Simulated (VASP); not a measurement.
# BaTiO3 (R3m) in VASP: single point with r2SCAN

Aim: the single point of BaTiO3 with r2SCAN.

Program: VASP 6.6.1. These are calculated values, not measurements. Logs are shortened: lines on timing, memory, paths and dates and some standing lists are left out, and cuts for length are marked.

### Step 1. The cell of the first run

It takes space group R3m (No. 160, trigonal). The conventional cell has a = 5.655 Å, b = 5.655 Å, c = 6.955 Å, α = 90.00°, β = 90.00°, γ = 120.00°. Within 3.7 Å of Ba (site symmetry 3m) lie 12 O at 2.79 to 2.89 Å and 8 Ti at 3.37 to 3.59 Å. Ti (site symmetry 3m) has 6 O at 1.87 to 2.14 Å within 2.5 Å. O (site symmetry m) has 2 Ti at 1.87 to 2.14 Å within 2.5 Å.

### Step 2. Single point, r2SCAN

Input file POSCAR:

```
BaTiO3
1.0
    2.8273670000      1.6323810000      2.3183930000
   -2.8273670000      1.6323810000      2.3183930000
    0.0000000000     -3.2647620000      2.3183930000
Ba Ti O
1 1 3
Direct
    0.0000000000      0.0000000000      0.0000000000
    0.4845000000      0.4845000000      0.4845000000
    0.5086000000      0.5086000000      0.0175000000
    0.0175000000      0.5086000000      0.5086000000
    0.5086000000      0.0175000000      0.5086000000
```

Input file INCAR.step1:

```
PREC = Accurate
ENCUT = 660
ISMEAR = 0
SIGMA = 0.01
LREAL = False
LASPH = True
NELM = 120
NBANDS = 28
GGA = PE
ALGO = Normal
EDIFF = 1E-5
LWAVE = True
LCHARG = False
GGA_COMPAT = False
```

Input file INCAR.step2:

```
PREC = Accurate
ENCUT = 660
EDIFF = 1E-6
ISMEAR = 0
SIGMA = 0.01
LREAL = False
LASPH = True
NELM = 120
ALGO = Normal
ISIF = 2
LWAVE = False
LCHARG = False
METAGGA = R2SCAN
LMIXTAU = True
NBANDS = 28
ISTART = 1
GGA_COMPAT = False
```

Input file KPOINTS:

```
Automatic mesh
0
Gamma
  4 4 4
```

Potentials or basis: VASP PAW PBE potentials, release 64 (Ba_sv, Ti_sv, O).

Command:

```bash
$ cat potpaw_PBE.64/Ba_sv/POTCAR potpaw_PBE.64/Ti_sv/POTCAR potpaw_PBE.64/O/POTCAR > POTCAR
$ cp INCAR.step1 INCAR
$ mpirun -np 1 vasp_std > vasp.out
$ cp INCAR.step2 INCAR
$ mpirun -np 1 vasp_std > vasp.out
```

OUTCAR:

```text
PREC = Accurate
   ENCUT = 660
   EDIFF = 1E-6
   ISMEAR = 0
   LREAL = False
   LASPH = True
   NELM = 120
   ISIF = 2
   METAGGA = R2SCAN
   ISTART = 1

 ion  position               nearest neighbor table
   1  0.000  0.000  0.000-   3 2.79   4 2.79   5 2.79   4 2.83   5 2.83   5 2.83   4 2.83   3 2.83
                             3 2.83   3 2.89   4 2.89   5 2.89   2 3.37   2 3.43   2 3.43   2 3.43
   2  0.484  0.484  0.484-   3 1.87   4 1.87   5 1.87   3 2.14   4 2.14   5 2.14   1 3.37   1 3.43
                             1 3.43   1 3.43   1 3.50   1 3.50   1 3.50   1 3.59
   3  0.509  0.509  0.017-   2 1.87   2 2.14   1 2.79   1 2.83   1 2.83   1 2.89
   4  0.017  0.509  0.509-   2 1.87   2 2.14   1 2.79   1 2.83   1 2.83   1 2.89
   5  0.509  0.017  0.509-   2 1.87   2 2.14   1 2.79   1 2.83   1 2.83   1 2.89

  LATTYP: Found a trigonal (rhomboedric) cell.
 ALAT       =     4.0042000430
 COS(alpha) =     0.0028446280

  Lattice vectors:

 A1 = (   2.8273670000,   1.6323810000,   2.3183930000)
 A2 = (  -2.8273670000,   1.6323810000,   2.3183930000)
 A3 = (   0.0000000000,  -3.2647620000,   2.3183930000)

Analysis of symmetry for initial positions (statically):
=====================================================================
 Subroutine PRICEL returns:
 Original cell was already a primitive cell.

 Routine SETGRP: Setting up the symmetry group for a
 trigonal (rhombohedral) supercell.

 Subroutine GETGRP returns: Found  6 space group operations
 (whereof  6 operations were pure point group operations)
 out of a pool of 12 trial point group operations.

The static configuration has the point symmetry C_3v.

Analysis of symmetry for dynamics (positions and initial velocities):
=====================================================================
 Subroutine PRICEL returns:
 Original cell was already a primitive cell.

 Routine SETGRP: Setting up the symmetry group for a
 trigonal (rhombohedral) supercell.

 Subroutine GETGRP returns: Found  6 space group operations
 (whereof  6 operations were pure point group operations)
 out of a pool of 12 trial point group operations.

The dynamic configuration has the point symmetry C_3v.

 Subroutine INISYM returns: Found  6 space group operations
 (whereof  6 operations are pure point group operations),
 and found     1 'primitive' translations

----------------------------------------------------------------------------------------

                                     Primitive cell

[... 86 lines left out ...]
   EDIFFG = 0.1E-04   stopping-criterion for IOM
   NSW    =      0    number of steps for IOM
   IBRION =     -1    ionic relax: 0-MD 1-quasi-New 2-CG
   NFREE  =      0    steps in history (QN), initial steepest desc. (CG)
   ISIF   =      2    stress and relaxation
   ISYM   =      2    0-nonsym 1-usesym 2-fastsym
   POTIM  = 0.5000    time-step for ionic-motion
   TEBEG  =    0.0;   TEEND  =   0.0 temperature during run
   PSTRESS=    0.0 pullay stress
   NELECT =      40.0000    total number of electrons
   NUPDOWN=      -1.0000    fix difference up-down
   EMIN   =  10.00;   EMAX   =-10.00  energy-range for DOS
   EFERMI =   0.00;   METHOD = LEGACY
   ISMEAR =     0;   SIGMA  =   0.01  broadening in eV -4-tet -1-fermi 0-gaus
   EFERMI_NEDOS =   21; number of points for ismear=-14 and -15
   IALGO  =     38    algorithm
   IMIX   =      4    mixing-type and parameters
     AMIX     =   0.40;   BMIX     =  1.00
     AMIX_MAG =   1.60;   BMIX_MAG =  1.00
  volume/ion in A,a.u.               =      12.84        86.65
  Fermi-wavevector in a.u.,A,eV,Ry     =   1.398237  2.642285 26.600301  1.955067
  Thomas-Fermi vector in A             =   2.521415
   LORBIT       =      0    0 simple, 1 ext, 2 COOP (PROOUT), +10 PAW based schemes
   METAGGA = R2SCAN    functional components
   LHFCALC =     F    Hartree Fock is set to
   AEXX    =    0.0000 exact exchange contribution
   IVDW    =     0    specifies the selected vdW correction
   LEPSILON=     F    determine dielectric tensor
   LRPA    =     F    only Hartree local field effects (RPA)
 non-spin polarized calculation
 Gauss-broadening in eV      SIGMA  =   0.01
  energy-cutoff  :      660.00
  volume of cell :       64.20
 maximum number of plane-waves:      2517
 NGX is ok and might be reduce to    36

 number of electron      40.0000000 magnetization

 Free energy of the ion-electron system (eV)
  ---------------------------------------------------
  ext. energy  EPLUGINS =         0.00000000
  ---------------------------------------------------
  free energy    TOTEN  =       -74.26578746 eV

  energy without entropy =      -74.26578746  energy(sigma->0) =      -74.26578746

 E-fermi :   3.6103     XC(G=0): -11.8917

 val. band max:        3.4590111488   @ k =   0.5000   0.5000   0.5000
 cond. band min:       6.2339409662   @ k =   0.0000   0.0000   0.0000
 fundamental gap:      2.7749298174
 Fermi energy:         3.6102501522

 k-point     1 :       0.0000    0.0000    0.0000
  band No.  band energies     occupation
      1     -55.0509      2.00000
      2     -30.2551      2.00000
      3     -30.2551      2.00000
      4     -30.2520      2.00000
      5     -22.0044      2.00000
      6     -14.3333      2.00000
[... 392 lines left out ...]
     27      12.0432      0.00000
     28      12.0432      0.00000

------------------------ aborting loop because EDIFF is reached ----------------------------------------

  FORCE on cell =-STRESS in cart. coord.  units (eV):
  Direction    XX          YY          ZZ          XY          YZ          ZX
  --------------------------------------------------------------------------------------
  -------------------------------------------------------------------------------------
  Total        1.5097219      1.5097217      1.4262830      0.0000000      0.0000000      0.0000000
  in kB       37.6760625     37.6760579     35.5937915      0.0000000      0.0000000      0.0000000
  external PRESSURE =      36.9819706 kB  Pullay stress =       0.0000000 kB

 VOLUME and BASIS-vectors are now :
 -----------------------------------------------------------------------------
  energy-cutoff  :      660.00
  volume of cell :       64.20
      direct lattice vectors                 reciprocal lattice vectors
     2.827367000  1.632381000  2.318393000     0.176842978  0.102100347  0.143777752
    -2.827367000  1.632381000  2.318393000    -0.176842978  0.102100347  0.143777752
     0.000000000 -3.264762000  2.318393000     0.000000000 -0.204200694  0.143777752

 POSITION                                       TOTAL-FORCE (eV/Angst)
 -----------------------------------------------------------------------------------
      0.00000      0.00000      0.00000         0.000000     -0.000000     -0.122180
      0.00000      0.00000      3.36978         0.000000     -0.000000      0.192758
      0.00000      1.60332      2.39884         0.000000      0.116368     -0.023526
     -1.38852     -0.80166      2.39884        -0.100778     -0.058184     -0.023526
      1.38852     -0.80166      2.39884         0.100778     -0.058184     -0.023526
 -----------------------------------------------------------------------------------
    total drift:                                0.000000      0.000003     -0.006077

  FREE ENERGIE OF THE ION-ELECTRON SYSTEM (eV)
  ---------------------------------------------------
  free  energy   TOTEN  =       -74.2657874590 eV

  energy  without entropy=      -74.2657874590  energy(sigma->0) =      -74.26578746
```

OUTCAR.step1:

```text
PREC = Accurate
   ENCUT = 660
   ISMEAR = 0
   LREAL = False
   LASPH = True
[... 624 lines left out ...]
      0.00000      0.00000      3.36978        -0.000000      0.000000      0.135429
      0.00000      1.60332      2.39884        -0.000000      0.152731     -0.005136
     -1.38852     -0.80166      2.39884        -0.132269     -0.076365     -0.005136
      1.38852     -0.80166      2.39884         0.132269     -0.076365     -0.005136
 -----------------------------------------------------------------------------------
    total drift:                                0.000000      0.000002     -0.001283

  FREE ENERGIE OF THE ION-ELECTRON SYSTEM (eV)
  ---------------------------------------------------
  free  energy   TOTEN  =       -40.0015212427 eV

  energy  without entropy=      -40.0015212427  energy(sigma->0) =      -40.00152124
```

OSZICAR.step1:

```text
N       E                     dE             d eps       ncg     rms          rms(c)
DAV:   1     0.486114108189E+03    0.48611E+03   -0.23791E+04   728   0.186E+03
DAV:   2     0.534000984810E+01   -0.48077E+03   -0.45780E+03   796   0.478E+02
DAV:   3    -0.478067641910E+02   -0.53147E+02   -0.52567E+02  1004   0.149E+02
DAV:   4    -0.505008205643E+02   -0.26941E+01   -0.26880E+01  1076   0.296E+01
DAV:   5    -0.505799198958E+02   -0.79099E-01   -0.79086E-01  1000   0.395E+00    0.239E+01
DAV:   6    -0.401597910462E+02    0.10420E+02   -0.56163E+01  1072   0.684E+01    0.101E+01
DAV:   7    -0.401641642743E+02   -0.43732E-02   -0.10981E+01  1008   0.244E+01    0.723E+00
DAV:   8    -0.399886511460E+02    0.17551E+00   -0.63274E-01   896   0.755E+00    0.356E+00
DAV:   9    -0.400233476097E+02   -0.34696E-01   -0.31076E-01  1040   0.476E+00    0.145E+00
DAV:  10    -0.400040663349E+02    0.19281E-01   -0.14230E-01   828   0.406E+00    0.474E-01
DAV:  11    -0.400015478229E+02    0.25185E-02   -0.13991E-02  1004   0.849E-01    0.115E-01
DAV:  12    -0.400017782881E+02   -0.23047E-03   -0.19917E-03  1004   0.409E-01    0.148E-01
DAV:  13    -0.400015210410E+02    0.25725E-03   -0.10764E-03   892   0.348E-01    0.168E-02
DAV:  14    -0.400015212427E+02   -0.20165E-06   -0.41182E-05   876   0.549E-02
   1 F= -.40001521E+02 E0= -.40001521E+02  d E =-.352162E-68
```

Run time: 97 s. Hardware: 1 thread of Intel Xeon (Emerald Rapids), shared host; peak memory 0.23 GiB.

Results:

```
Free energy            : -74.2658 eV
Pressure               : 3.7 GPa
Largest force          : 0.193 eV/Å
Band gap on the k mesh : 2.77 eV (least direct gap 3.18 eV)
```

Forces on the atoms (eV/Å):
```
Ba   0.000  0.000 -0.122
Ti   0.000  0.000  0.193
O    0.000  0.116 -0.024
O   -0.101 -0.058 -0.024
O    0.101 -0.058 -0.024
```

Stress tensor (GPa, compression positive):
```
3.77 0.00 0.00
0.00 3.77 0.00
0.00 0.00 3.56
```

Levels at points of the mesh, in eV from the valence-band top:
| k point | band 18 | band 19 | band 20 | band 21 | band 22 | band 23 |
| --- | --- | --- | --- | --- | --- | --- |
| (0.00, 0.00, 0.00) | -0.52 | -0.41 | -0.41 | 2.77 | 2.77 | 2.90 |
| (0.50, 0.00, 0.00) | -1.62 | -0.98 | -0.87 | 2.94 | 4.17 | 4.27 |
| (0.50, 0.50, 0.00) | -0.91 | -0.86 | -0.09 | 4.24 | 4.25 | 4.61 |
| (0.50, 0.50, 0.50) | -0.02 | -0.02 | 0.00 | 4.72 | 4.88 | 4.88 |

Caveat: the cell stands under pressure; the PAW data sets were made with another functional, which shifts forces and pressure a little; spin-orbit coupling is left out, which moves the levels of the heavy elements.
